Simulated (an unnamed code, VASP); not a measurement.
# Mg in VASP and in the unnamed code

POSCAR

```
Mg
1.0
    3.2515324747      0.0000000000      0.0000000000
   -1.6257662373      2.8159097243      0.0000000000
    0.0000000000      0.0000000000      5.2788644417
Mg
2
Direct
    0.6666666667      0.3333333333      0.7500000000
    0.3333333333      0.6666666667      0.2500000000
```

Contents of INCAR.step1:

```
ALGO = Normal
EDIFF = 1E-5
ENCUT = 920
GGA = PE
GGA_COMPAT = False
ISMEAR = -1
LASPH = True
LCHARG = False
LREAL = False
LWAVE = True
NBANDS = 17
NELM = 120
PREC = Accurate
SIGMA = 0.05
```

The input INCAR.step2:

```
ALGO = Normal
EDIFF = 1E-6
ENCUT = 920
GGA_COMPAT = False
ISIF = 2
ISMEAR = -1
ISTART = 1
IVDW = 13
LASPH = True
LCHARG = False
LMIXTAU = True
LREAL = False
LWAVE = False
METAGGA = R2SCAN
NBANDS = 17
NELM = 120
PREC = Accurate
SIGMA = 0.05
VDW_A1 = 0.51559235
VDW_A2 = 5.77342911
VDW_S6 = 1.0
VDW_S8 = 0.6018749
```

Contents of KPOINTS:

```
k-points
0
Gamma
  10 10 5
```

The input input.yaml:

```yaml
crystal:
  lattice:
    - [3.2515324747, 0.0, 0.0]
    - [-1.6257662373, 2.8159097243, 0.0]
    - [0.0, 0.0, 5.2788644417]
  atoms:
    - { symbol: Mg, position: [0.6666666667, 0.3333333333, 0.75] }
    - { symbol: Mg, position: [0.3333333333, 0.6666666667, 0.25] }
hamiltonian:
  xc: r2scan
  pseudopotentials: { kind: paw }
  dispersion: d4
kpoints:
  mp_grid: { grid: [10, 10, 5] }
scf:
  occupations: { method: fermi_dirac, width: 0.05 }
output:
  forces: true
  stress: true
  eigenvalues: true
```

Alike in both runs: task single point; functional r2SCAN; dispersion D4; k mesh 10 × 10 × 5; occupations fermi-dirac, width 0.05 eV; no spin polarisation.

|  | VASP | unnamed code |
| --- | --- | --- |
| version | VASP 6.6.1 | unnamed code |
| potentials or method | VASP PAW PBE potentials, release 64 (Mg_sv) | unnamed-code PAW |
| plane-wave cutoff (eV) | 920 | 500 |
| valence electrons in the cell | 20 | 20 |

|  | VASP | unnamed code | unnamed code less VASP |
| --- | --- | --- | --- |
| gap on the k mesh at the Fermi level (eV) | none | none | - |
| pressure (GPa) | -2.8 | -2.7 | +0.15 |
| traceless stress, the component that is largest in VASP (GPa) | 0.60 | 0.59 | -0.016 |

VASP's potentials were made for PBE, not for r2SCAN. A gap of «none» marks a metal or a gap that the smearing closes.

Run times:

- unnamed code: 1.9 s of wall time on 2 threads of an Arm Neoverse V2, started by `dft run input.yaml --threads 2 --pin off --max-ram 5120MiB --backend cpu --events-out ev --progress --plain --runs-dir out`.

Each run was timed once on a host shared with other jobs, which can slow it. A run may also have computed things that aren't shown. The unnamed code was a development build. These times show the scale of the cost.
